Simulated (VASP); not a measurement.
# AgBr (Fm-3m) in VASP: notebook

AgBr is run at these levels: PBEsol; tasks: elastic constants.

All numbers are computed with VASP 6.6.1; they aren't measurements. Logs are shortened: lines on timing, memory, paths and dates and some standing lists are left out, and cuts for length are marked.

**1. The cell of the first run**

It takes space group Fm-3m (No. 225, cubic). Conventional cell: a = 5.555 Å, b = 5.555 Å, c = 5.555 Å, α = 90.00°, β = 90.00°, γ = 90.00°. Ag (site symmetry m-3m) has 6 Br at 2.78 Å within 3.7 Å. Within 3.7 Å of Br (site symmetry m-3m) lie 6 Ag at 2.78 Å.

**2. Elastic constants, PBEsol**

Input file INCAR:

```
PREC = Accurate ; ENCUT = 500
EDIFF = 1E-8 ; ISMEAR = 0
SIGMA = 0.01 ; LREAL = False
LASPH = True ; NELM = 120
ALGO = Normal ; ISIF = 3
LWAVE = False ; LCHARG = False
GGA = PS ; NBANDS = 16
IBRION = 6 ; NFREE = 2
POTIM = 0.015 ; NSW = 1
GGA_COMPAT = False
```

Input file KPOINTS:

```
regular mesh
0
Gamma
  8 8 8
```

Input file POSCAR:

```
AgBr
1.0
    0.0000000000      2.7772632729      2.7772632729
    2.7772632729      0.0000000000      2.7772632729
    2.7772632729      2.7772632729      0.0000000000
Ag Br
1 1
Direct
    0.0000000000      0.0000000000      0.0000000000
    0.5000000000      0.5000000000      0.5000000000
```

Potentials or basis: VASP PAW PBE potentials, release 64 (Ag, Br).

On the command line:

```
> cat potpaw_PBE.64/Ag/POTCAR potpaw_PBE.64/Br/POTCAR > POTCAR
> mpirun -np 1 vasp_std > vasp.out
```

OUTCAR:

```text
PREC = Accurate
   ENCUT = 500
   EDIFF = 1E-8
   ISMEAR = 0
   LREAL = False
   LASPH = True
   NELM = 120
   ISIF = 3
   GGA = PS
   IBRION = 6
   NFREE = 2
   POTIM = 0.015
   NSW = 1

 ion  position               nearest neighbor table
   1  0.000  0.000  0.000-   2 2.78   2 2.78   2 2.78   2 2.78   2 2.78   2 2.78
   2  0.500  0.500  0.500-   1 2.78   1 2.78   1 2.78   1 2.78   1 2.78   1 2.78

  LATTYP: Found a face centered cubic cell.
 ALAT       =     5.5545265458

  Lattice vectors:

 A1 = (   0.0000000000,   2.7772632729,   2.7772632729)
 A2 = (   2.7772632729,   0.0000000000,   2.7772632729)
 A3 = (   2.7772632729,   2.7772632729,   0.0000000000)

Analysis of symmetry for initial positions (statically):
=====================================================================
 Subroutine PRICEL returns:
 Original cell was already a primitive cell.

 Routine SETGRP: Setting up the symmetry group for a
 face centered cubic supercell.

 Subroutine GETGRP returns: Found 48 space group operations
 (whereof 48 operations were pure point group operations)
 out of a pool of 48 trial point group operations.

The static configuration has the point symmetry O_h .

Analysis of symmetry for dynamics (positions and initial velocities):
=====================================================================
 Subroutine PRICEL returns:
 Original cell was already a primitive cell.

 Routine SETGRP: Setting up the symmetry group for a
 face centered cubic supercell.

 Subroutine GETGRP returns: Found 48 space group operations
 (whereof 48 operations were pure point group operations)
 out of a pool of 48 trial point group operations.

The dynamic configuration has the point symmetry O_h .

 Subroutine INISYM returns: Found 48 space group operations
 (whereof 48 operations are pure point group operations),
 and found     1 'primitive' translations

[... 341 lines left out ...]
 Fermi energy:         4.8477830831

 k-point     1 :       0.0000    0.0000    0.0000
  band No.  band energies     occupation
      1     -11.0217      2.00000
      2       1.4799      2.00000
      3       1.4799      2.00000
      4       1.4805      2.00000
      5       1.4814      2.00000
      6       1.4847      2.00000
[... 433 lines left out ...]
      3      -0.0453      2.00000
      4       0.0218      2.00000
      5       1.8228      2.00000
      6       1.8902      2.00000
[... 8 lines left out ...]
     15      17.6277      0.00000
     16      19.3477      0.00000

 [... further k-points ...]
[... 5 lines left out ...]
  --------------------------------------------------------------------------------------
  -------------------------------------------------------------------------------------
  Total        1.0597573      1.0551635      1.0551635      0.0000000     -0.0000000      0.0000000
  in kB       39.6310743     39.4592824     39.4592824      0.0000000     -0.0000000      0.0000000
  external PRESSURE =      39.5165464 kB  Pullay stress =       0.0000000 kB
[... 17 lines left out ...]
  FREE ENERGIE OF THE ION-ELECTRON SYSTEM (eV)
  ---------------------------------------------------
  free  energy   TOTEN  =        -5.6652101516 eV

  energy  without entropy=       -5.6652101516  energy(sigma->0) =       -5.66521015

 INTERNAL STRAIN TENSORS FROM STRAINED CELLS
 ============================================

 INTERNAL STRAIN TENSOR FOR ION    1 for displacements in x,y,z  (eV/Angst):
          X           Y           Z          XY          YZ          ZX
  --------------------------------------------------------------------------------
  x     0.00000    -0.00000    -0.00000     0.00000    -0.00000     0.00000
  y     0.00000    -0.00000    -0.00000     0.00000    -0.00000    -0.00000
  z    -0.00000     0.00000     0.00000    -0.00000    -0.00000     0.00000

 INTERNAL STRAIN TENSORS FROM DISPLACED ATOMS
 ============================================

 INTERNAL STRAIN TENSOR FOR ION    1 for displacements in x,y,z  (eV/Angst):
          X           Y           Z          XY          YZ          ZX
  --------------------------------------------------------------------------------
  x     0.00000     0.00000     0.00000     0.00000     0.00000     0.00000
  y     0.00000     0.00000     0.00000     0.00000     0.00000     0.00000
  z     0.00000     0.00000     0.00000     0.00000     0.00000     0.00000

 INTERNAL STRAIN TENSOR FOR ION    2 for displacements in x,y,z  (eV/Angst):
          X           Y           Z          XY          YZ          ZX
  --------------------------------------------------------------------------------
  x     0.00000     0.00000     0.00000     0.00000     0.00000     0.00000
  y     0.00000     0.00000     0.00000     0.00000     0.00000     0.00000
  z     0.00000     0.00000     0.00000     0.00000     0.00000     0.00000

 Eigenvectors and eigenvalues of the dynamical matrix
 ----------------------------------------------------

   1 f  =    3.294869 THz    20.702272 2PiTHz  109.904995 cm-1    13.626477 meV
             X         Y         Z           dx          dy          dz
      0.000000  0.000000  0.000000    -0.000000   -0.000000    0.652831
      2.777263  2.777263  2.777263     0.000000    0.000000   -0.757504
[... 21 lines left out ...]
   6 f/i=    0.002167 THz     0.013614 2PiTHz    0.072273 cm-1     0.008961 meV
             X         Y         Z           dx          dy          dz
      0.000000  0.000000  0.000000     0.467322   -0.535636    0.261756
      2.777263  2.777263  2.777263     0.402747   -0.461621    0.225586

--------------------------------------------------------------------------------------------------------

 ELASTIC MODULI CONTR FROM IONIC RELAXATION (kBar)
 Direction    XX          YY          ZZ          XY          YZ          ZX
 --------------------------------------------------------------------------------
 XX           0.0000      0.0000      0.0000      0.0000      0.0000      0.0000
 YY           0.0000      0.0000      0.0000      0.0000      0.0000      0.0000
 ZZ           0.0000      0.0000      0.0000      0.0000      0.0000      0.0000
 XY           0.0000      0.0000      0.0000      0.0000      0.0000      0.0000
 YZ           0.0000      0.0000      0.0000      0.0000      0.0000      0.0000
 ZX           0.0000      0.0000      0.0000      0.0000      0.0000      0.0000
 --------------------------------------------------------------------------------

 TOTAL ELASTIC MODULI (kBar)
 Direction    XX          YY          ZZ          XY          YZ          ZX
 --------------------------------------------------------------------------------
 XX        1127.8803    468.0284    468.0284     -0.0000      0.0000     -0.0000
 YY         468.0284   1127.8803    468.0284     -0.0000      0.0000      0.0000
 ZZ         468.0284    468.0284   1127.8803      0.0000      0.0000     -0.0000
 XY          -0.0000     -0.0000      0.0000     47.8134      0.0000      0.0000
 YZ           0.0000      0.0000      0.0000      0.0000     47.8134      0.0000
 ZX          -0.0000      0.0000     -0.0000      0.0000      0.0000     47.8134
 --------------------------------------------------------------------------------
```

stdout:

```text
POSCAR found type information on POSCAR AgBr
 POSCAR found :  2 types and       2 ions
 scaLAPACK will be used
 -----------------------------------------------------------------------------
|                                                                             |
|                                                                             |
|     You enforced a specific xc type in the INCAR file but a different       |
|     I HOPE YOU KNOW WHAT YOU ARE DOING!                                     |
|                                                                             |
[... 33 lines left out ...]
 Finite differences progress:
 bond charge predicted
 Finite differences progress:
 bond charge predicted
 Finite differences progress:
 bond charge predicted
 Finite differences progress:
 bond charge predicted
 Finite differences progress:
 bond charge predicted
 Finite differences progress:
```

Run time: 14 min. Hardware: 1 thread of Intel Xeon Platinum 8488C (Sapphire Rapids), shared host; peak memory 0.31 GiB.

What came out:

```yaml
Elastic_constants_C11_C12_C44: 117, 51, 5 GPa
Voigt_bulk_modulus: 73 GPa
Highest_phonon_frequency_at_Γ_LO-TO_splitting_left_out: 110 cm⁻¹
```

Phonon frequencies in cm⁻¹ (negative: imaginary):
```tsv
q point	frequencies
(0.000, 0.000, 0.000)	0 0 0 110 110 110
```

Elastic tensor in Voigt notation (GPa, in the Cartesian axes of the cell as first typed):
```
117  51  51   0   0   0
 51 117  51   0   0   0
 51  51 117   0   0   0
  0   0   0   5   0   0
  0   0   0   0   5   0
  0   0   0   0   0   5
```

Clamped-ion elastic tensor (GPa):
```
117  51  51   0   0   0
 51 117  51   0   0   0
 51  51 117   0   0   0
  0   0   0   5   0   0
  0   0   0   0   5   0
  0   0   0   0   0   5
```

Note on the elastic constants: the cell is under a pressure of 3.9 GPa, the mean of the first three numbers on the first "in kB" line of OUTCAR. That line isn't among those quoted here. By convention, VASP's IBRION = 6 tables give the curvature of the energy in logarithmic strain, while the moduli and stability follow from the slopes of stress against strain. In a stressed cell the two differ by the pressure in the nine constants of the upper-left block (C11, C12, …, C33). So 3.9 GPa was added to those nine, and the others, such as C44, are unchanged. That makes C11 117 GPa in place of 113, and the Voigt bulk modulus 73 GPa in place of 69. The table in the OUTCAR excerpt is as VASP printed it.

Caveat: the cell is under stress, which shifts elastic constants; the PAW data sets were made with another functional, which shifts forces and pressure a little.

**3. Elastic constants, PBEsol**

This run uses another cell than the first one, of 22.05 Å³/atom.

Input file INCAR:

```
ALGO = Normal
EDIFF = 1E-8
ENCUT = 500
GGA = PS
GGA_COMPAT = F
IBRION = 6
ISIF = 3
ISMEAR = 0
LASPH = T
LCHARG = F
LREAL = F
LWAVE = F
NELM = 120
NFREE = 2
NSW = 1
POTIM = 0.015
PREC = Accurate
SIGMA = 0.01
```

Input file KPOINTS:

```
k-points
0
Gamma
  8 8 8
```

Input file POSCAR:

```
AgBr
1.0
    0.0000000000      2.8043638158      2.8043638158
    2.8043638158      0.0000000000      2.8043638158
    2.8043638158      2.8043638158      0.0000000000
Ag Br
1 1
Direct
    0.0000000000      0.0000000000      0.0000000000
    0.5000000000      0.5000000000      0.5000000000
```

Potentials or basis: VASP PAW PBE potentials, release 64 (Ag, Br).

On the command line:

```
> cat potpaw_PBE.64/Ag/POTCAR potpaw_PBE.64/Br/POTCAR > POTCAR
> mpirun -np 1 vasp_std > vasp.out
```

Wall time 10 min (1 thread of Intel Xeon Platinum 8488C (Sapphire Rapids), shared host); peak memory 0.3 GiB.

It converged, with:

- Elastic constants C11, C12, C44: 98, 45, 6 GPa
- Voigt bulk modulus: 63 GPa
- Highest phonon frequency at Γ, LO-TO splitting left out: 100 cm⁻¹

Phonon frequencies in cm⁻¹ (negative: imaginary):
```tsv
q point	frequencies
(0.000, 0.000, 0.000)	0 0 0 100 100 100
```

Elastic tensor in Voigt notation (GPa, in the Cartesian axes of the cell as first typed):
```
98 45 45  0  0  0
45 98 45  0  0  0
45 45 98  0  0  0
 0  0  0  6  0  0
 0  0  0  0  6  0
 0  0  0  0  0  6
```

Clamped-ion elastic tensor (GPa):
```
98 45 45  0  0  0
45 98 45  0  0  0
45 45 98  0  0  0
 0  0  0  6  0  0
 0  0  0  0  6  0
 0  0  0  0  0  6
```

Note on the elastic constants: here the cell is under a pressure of 2.0 GPa, so 2.0 GPa was added to the nine constants of the upper-left block (C11, C12, …, C33). That makes C11 98 GPa in place of 96, and the Voigt bulk modulus 63 GPa in place of 61.

Caveat: the cell is under stress, which shifts elastic constants; the PAW data sets were made with another functional, which shifts forces and pressure a little.
